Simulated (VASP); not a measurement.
# SrTiO3 (Pm-3m) in VASP: single point with r2SCAN

Aim: the single point of SrTiO3 with r2SCAN.

Everything below comes from runs of VASP 6.6.1. Logs are shortened: lines on timing, memory, paths and dates and some standing lists are left out, and cuts for length are marked.

## (1) The cell of the first run

The structure is cubic, space group Pm-3m (No. 221). The conventional cell has a = 3.908 Å, b = 3.908 Å, c = 3.908 Å, α = 90.00°, β = 90.00°, γ = 90.00°. Within 3.6 Å of Sr (site symmetry m-3m) lie 12 O at 2.76 Å and 8 Ti at 3.38 Å. Ti (site symmetry m-3m) has 6 O at 1.95 Å within 2.6 Å. Within 2.6 Å of O (site symmetry 4/mmm) lie 2 Ti at 1.95 Å.

## (2) Single point, r2SCAN

POSCAR reads:

```
SrTiO3
1.0
    3.9075129247      0.0000000000      0.0000000000
    0.0000000000      3.9075129247      0.0000000000
    0.0000000000      0.0000000000      3.9075129247
Sr Ti O
1 1 3
Direct
    0.0000000000      0.0000000000      0.0000000000
    0.5000000000      0.5000000000      0.5000000000
    0.5000000000      0.0000000000      0.5000000000
    0.5000000000      0.5000000000      0.0000000000
    0.0000000000      0.5000000000      0.5000000000
```

INCAR.step1 reads:

```
SYSTEM = SrTiO3
  PREC = Accurate
  ENCUT = 660
  ISMEAR = 0
  SIGMA = 0.02
  LREAL = .False.
  LASPH = .True.
  NELM = 120
  NBANDS = 28
  GGA = PE
  ALGO = Normal
  EDIFF = 1E-5
  LWAVE = .True.
  LCHARG = .False.
  GGA_COMPAT = .False.
```

INCAR.step2 reads:

```
SYSTEM = SrTiO3
  PREC = Accurate
  ENCUT = 660
  EDIFF = 1E-6
  ISMEAR = 0
  SIGMA = 0.02
  LREAL = .False.
  LASPH = .True.
  NELM = 120
  ALGO = Normal
  ISIF = 2
  LWAVE = .False.
  LCHARG = .False.
  METAGGA = R2SCAN
  LMIXTAU = .True.
  NBANDS = 28
  ISTART = 1
  GGA_COMPAT = .False.
```

KPOINTS reads:

```
regular mesh
0
Gamma
  8 8 8
  0 0 0
```

Potentials or basis: VASP PAW PBE potentials, release 64 (Sr_sv, Ti_sv, O).

Run with:

```bash
$ cat potpaw_PBE.64/Sr_sv/POTCAR potpaw_PBE.64/Ti_sv/POTCAR potpaw_PBE.64/O/POTCAR > POTCAR
$ cp INCAR.step1 INCAR
$ mpirun -np 1 vasp_std > vasp.out
$ cp INCAR.step2 INCAR
$ mpirun -np 1 vasp_std > vasp.out
```

OUTCAR:

```text
SYSTEM = SrTiO3
   PREC = Accurate
   ENCUT = 660
   EDIFF = 1E-6
   ISMEAR = 0
   LREAL = .False.
   LASPH = .True.
   NELM = 120
   ISIF = 2
   METAGGA = R2SCAN
   ISTART = 1

 ion  position               nearest neighbor table
   1  0.000  0.000  0.000-   3 2.76   4 2.76   5 2.76   3 2.76   5 2.76   4 2.76   5 2.76   5 2.76
                             3 2.76   4 2.76   3 2.76   4 2.76   2 3.38   2 3.38   2 3.38   2 3.38
   2  0.500  0.500  0.500-   3 1.95   4 1.95   5 1.95   4 1.95   3 1.95   5 1.95   1 3.38   1 3.38
                             1 3.38   1 3.38   1 3.38   1 3.38   1 3.38   1 3.38
   3  0.500  0.000  0.500-   2 1.95   2 1.95   1 2.76   1 2.76   1 2.76   1 2.76
   4  0.500  0.500  0.000-   2 1.95   2 1.95   1 2.76   1 2.76   1 2.76   1 2.76
   5  0.000  0.500  0.500-   2 1.95   2 1.95   1 2.76   1 2.76   1 2.76   1 2.76

  LATTYP: Found a simple cubic cell.
 ALAT       =     3.9075129247

  Lattice vectors:

 A1 = (   3.9075129247,   0.0000000000,   0.0000000000)
 A2 = (   0.0000000000,   3.9075129247,   0.0000000000)
 A3 = (   0.0000000000,   0.0000000000,   3.9075129247)

Analysis of symmetry for initial positions (statically):
=====================================================================
 Subroutine PRICEL returns:
 Original cell was already a primitive cell.

 Routine SETGRP: Setting up the symmetry group for a
 simple cubic supercell.

 Subroutine GETGRP returns: Found 48 space group operations
 (whereof 48 operations were pure point group operations)
 out of a pool of 48 trial point group operations.

The static configuration has the point symmetry O_h .

Analysis of symmetry for dynamics (positions and initial velocities):
=====================================================================
 Subroutine PRICEL returns:
 Original cell was already a primitive cell.

 Routine SETGRP: Setting up the symmetry group for a
 simple cubic supercell.

 Subroutine GETGRP returns: Found 48 space group operations
 (whereof 48 operations were pure point group operations)
 out of a pool of 48 trial point group operations.

The dynamic configuration has the point symmetry O_h .

 Subroutine INISYM returns: Found 48 space group operations
 (whereof 48 operations are pure point group operations),
 and found     1 'primitive' translations

----------------------------------------------------------------------------------------

                                     Primitive cell

  volume of cell :      59.6625

  direct lattice vectors                    reciprocal lattice vectors
     3.907512925  0.000000000  0.000000000     0.255917260  0.000000000  0.000000000
     0.000000000  3.907512925  0.000000000     0.000000000  0.255917260  0.000000000
     0.000000000  0.000000000  3.907512925     0.000000000  0.000000000  0.255917260

  length of vectors
     3.907512925  3.907512925  3.907512925     0.255917260  0.255917260  0.255917260

  position of ions in fractional coordinates (direct lattice)
     0.000000000  0.000000000  0.000000000
     0.500000000  0.500000000  0.500000000
     0.500000000  0.000000000  0.500000000
     0.500000000  0.500000000  0.000000000
     0.000000000  0.500000000  0.500000000

  ion indices of the primitive-cell ions
   primitive index   ion index
                 1           1
                 2           2
                 3           3
                 4           4
                 5           5

----------------------------------------------------------------------------------------

 KPOINTS: regular mesh

Automatic generation of k-mesh.
 Grid dimensions read from file:
 generate k-points for:    8    8    8

 Generating k-lattice:

  Cartesian coordinates                     Fractional coordinates (reciprocal lattice)
     0.031989657  0.000000000  0.000000000     0.125000000  0.000000000  0.000000000
     0.000000000  0.031989657  0.000000000     0.000000000  0.125000000  0.000000000
     0.000000000  0.000000000  0.031989657     0.000000000  0.000000000  0.125000000

  Length of vectors
     0.031989657  0.031989657  0.031989657

  Shift w.r.t. Gamma in fractional coordinates (k-lattice)
     0.000000000  0.000000000  0.000000000

 Subroutine IBZKPT returns following result:
 ===========================================

 Found     35 irreducible k-points:

 Following reciprocal coordinates:
            Coordinates               Weight
  0.000000  0.000000  0.000000      1.000000
  0.125000  0.000000  0.000000      6.000000
  0.250000  0.000000  0.000000      6.000000
  0.375000  0.000000  0.000000      6.000000
  0.500000  0.000000  0.000000      3.000000
  0.125000  0.125000  0.000000     12.000000
[... 16 lines left out ...]
  0.375000  0.375000  0.125000     24.000000
  0.500000  0.375000  0.125000     24.000000
 [... further k-points ...]
   k-points           NKPTS =     35   k-points in BZ     NKDIM =     35   number of bands    NBANDS=     28
   number of dos      NEDOS =    301   number of ions     NIONS =      5
   total plane-waves  NPLWV =  46656
   dimension x,y,z NGX =    36 NGY =   36 NGZ =   36
   dimension x,y,z NGXF=    72 NGYF=   72 NGZF=   72
   ions per type =               1   1   3
   NGX,Y,Z   is equivalent  to a cutoff of  15.32, 15.32, 15.32 a.u.
   NGXF,Y,Z  is equivalent  to a cutoff of  30.63, 30.63, 30.63 a.u.
 SYSTEM =  SrTiO3
   PREC   = accura    normal or accurate (medium, high low for compatibility)
   ISTART =      1    job   : 0-new  1-cont  2-samecut
   ICHARG =      0    charge: 1-file 2-atom 10-const
   ISPIN  =      1    spin polarized calculation?
   LNONCOLLINEAR =      F non collinear calculations
   LSORBIT =      F    spin-orbit coupling
   LASPH  =      T    aspherical Exc in radial PAW
   ENCUT  =  660.0 eV  48.51 Ry    6.96 a.u.   8.19  8.19  8.19*2*pi/ulx,y,z
   NELM   =    120;   NELMIN=  2; NELMDL=  0     # of ELM steps
   EDIFF  = 0.1E-05   stopping-criterion for ELM
   LREAL  =      F    real-space projection
   EDIFFG = 0.1E-04   stopping-criterion for IOM
   NSW    =      0    number of steps for IOM
   IBRION =     -1    ionic relax: 0-MD 1-quasi-New 2-CG
   NFREE  =      0    steps in history (QN), initial steepest desc. (CG)
   ISIF   =      2    stress and relaxation
   ISYM   =      2    0-nonsym 1-usesym 2-fastsym
   POTIM  = 0.5000    time-step for ionic-motion
   TEBEG  =    0.0;   TEEND  =   0.0 temperature during run
   PSTRESS=    0.0 pullay stress
   NELECT =      40.0000    total number of electrons
   NUPDOWN=      -1.0000    fix difference up-down
   EMIN   =  10.00;   EMAX   =-10.00  energy-range for DOS
   EFERMI =   0.00;   METHOD = LEGACY
   ISMEAR =     0;   SIGMA  =   0.02  broadening in eV -4-tet -1-fermi 0-gaus
   EFERMI_NEDOS =   21; number of points for ismear=-14 and -15
   IALGO  =     38    algorithm
   IMIX   =      4    mixing-type and parameters
     AMIX     =   0.40;   BMIX     =  1.00
     AMIX_MAG =   1.60;   BMIX_MAG =  1.00
  volume/ion in A,a.u.               =      11.93        80.52
  Fermi-wavevector in a.u.,A,eV,Ry     =   1.432829  2.707654 27.932752  2.052999
  Thomas-Fermi vector in A             =   2.552414
   LORBIT       =      0    0 simple, 1 ext, 2 COOP (PROOUT), +10 PAW based schemes
   METAGGA = R2SCAN    functional components
   LHFCALC =     F    Hartree Fock is set to
   AEXX    =    0.0000 exact exchange contribution
   IVDW    =     0    specifies the selected vdW correction
   LEPSILON=     F    determine dielectric tensor
   LRPA    =     F    only Hartree local field effects (RPA)
 non-spin polarized calculation
 Gauss-broadening in eV      SIGMA  =   0.02
  energy-cutoff  :      660.00
  volume of cell :       59.66
 maximum number of plane-waves:      2320
 NGX is ok and might be reduce to    36

 number of electron      40.0000010 magnetization

 Free energy of the ion-electron system (eV)
  ---------------------------------------------------
  ext. energy  EPLUGINS =         0.00000000
  ---------------------------------------------------
  free energy    TOTEN  =       -63.34498500 eV

  energy without entropy =      -63.34498500  energy(sigma->0) =      -63.34498500

 E-fermi :   3.9407     XC(G=0): -11.9213

 val. band max:        3.8295053207   @ k =   0.5000   0.5000   0.5000
 cond. band min:       6.1038556325   @ k =   0.0000   0.0000   0.0000
 fundamental gap:      2.2743503118
 Fermi energy:         3.9407416927

 k-point     1 :       0.0000    0.0000    0.0000
  band No.  band energies     occupation
      1     -54.8506      2.00000
      2     -30.0465      2.00000
      3     -30.0465      2.00000
      4     -30.0465      2.00000
      5     -30.0441      2.00000
      6     -14.5800      2.00000
[... 20 lines left out ...]
     27       9.8034      0.00000
     28      10.8934      0.00000

 k-point     2 :       0.1250    0.0000    0.0000
  band No.  band energies     occupation
      1     -54.8504      2.00000
      2     -30.0935      2.00000
      3     -30.0461      2.00000
      4     -30.0460      2.00000
      5     -30.0052      2.00000
      6     -14.5764      2.00000
[... 20 lines left out ...]
     27      10.0803      0.00000
     28      11.2622      0.00000

 k-point     3 :       0.2500    0.0000    0.0000
  band No.  band energies     occupation
      1     -54.8498      2.00000
      2     -30.1432      2.00000
      3     -30.0450      2.00000
      4     -30.0450      2.00000
      5     -29.9750      2.00000
      6     -14.6156      2.00000
[... 20 lines left out ...]
     27      10.7520      0.00000
     28      12.2698      0.00000

 k-point     4 :       0.3750    0.0000    0.0000
  band No.  band energies     occupation
      1     -54.8492      2.00000
      2     -30.1818      2.00000
      3     -30.0440      2.00000
      4     -30.0440      2.00000
      5     -29.9556      2.00000
      6     -14.6983      2.00000
[... 578 lines left out ...]
     27      12.6373      0.00000
     28      12.9293      0.00000

 k-point    23 :       0.3750    0.3750    0.1250
  band No.  band energies     occupation
      1     -54.8476      2.00000
      2     -30.1326      2.00000
      3     -30.1114      2.00000
      4     -30.0537      2.00000
      5     -29.9830      2.00000
      6     -14.1316      2.00000
[... 20 lines left out ...]
     27      12.6998      0.00000
     28      13.1297      0.00000

 k-point    24 :       0.5000    0.3750    0.1250
  band No.  band energies     occupation
      1     -54.8473      2.00000
      2     -30.1348      2.00000
      3     -30.1110      2.00000
      4     -30.0529      2.00000
      5     -29.9900      2.00000
      6     -14.0493      2.00000
[... 20 lines left out ...]
     27      12.6905      0.00000
     28      13.2685      0.00000

 [... further k-points ...]

------------------------ aborting loop because EDIFF is reached ----------------------------------------

  FORCE on cell =-STRESS in cart. coord.  units (eV):
  Direction    XX          YY          ZZ          XY          YZ          ZX
  --------------------------------------------------------------------------------------
  -------------------------------------------------------------------------------------
  Total        0.2323103      0.2323103      0.2323103     -0.0000000     -0.0000000      0.0000000
  in kB        6.2384654      6.2384654      6.2384654     -0.0000000     -0.0000000      0.0000000
  external PRESSURE =       6.2384654 kB  Pullay stress =       0.0000000 kB

 VOLUME and BASIS-vectors are now :
 -----------------------------------------------------------------------------
  energy-cutoff  :      660.00
  volume of cell :       59.66
      direct lattice vectors                 reciprocal lattice vectors
     3.907512925  0.000000000  0.000000000     0.255917260  0.000000000  0.000000000
     0.000000000  3.907512925  0.000000000     0.000000000  0.255917260  0.000000000
     0.000000000  0.000000000  3.907512925     0.000000000  0.000000000  0.255917260

 POSITION                                       TOTAL-FORCE (eV/Angst)
 -----------------------------------------------------------------------------------
      0.00000      0.00000      0.00000         0.000000      0.000000      0.000000
      1.95376      1.95376      1.95376         0.000000      0.000000      0.000000
      1.95376      0.00000      1.95376         0.000000      0.000000      0.000000
      1.95376      1.95376      0.00000         0.000000      0.000000      0.000000
      0.00000      1.95376      1.95376         0.000000      0.000000      0.000000
 -----------------------------------------------------------------------------------
    total drift:                                0.000000      0.000000      0.000000

  FREE ENERGIE OF THE ION-ELECTRON SYSTEM (eV)
  ---------------------------------------------------
  free  energy   TOTEN  =       -63.3449849971 eV

  energy  without entropy=      -63.3449849971  energy(sigma->0) =      -63.34498500
```

It took 5.3 min on 1 thread of Intel Xeon 8481C, shared host; peak memory 0.27 GiB.

Results:

| Item | Value |
| --- | --- |
| Free energy | -63.3450 eV |
| Pressure | 0.6 GPa |
| Band gap on the k mesh | 2.27 eV (least direct gap 2.66 eV) |

Caveat: the PAW data sets were made with another functional, which shifts forces and pressure a little. A k mesh can miss the band edges.
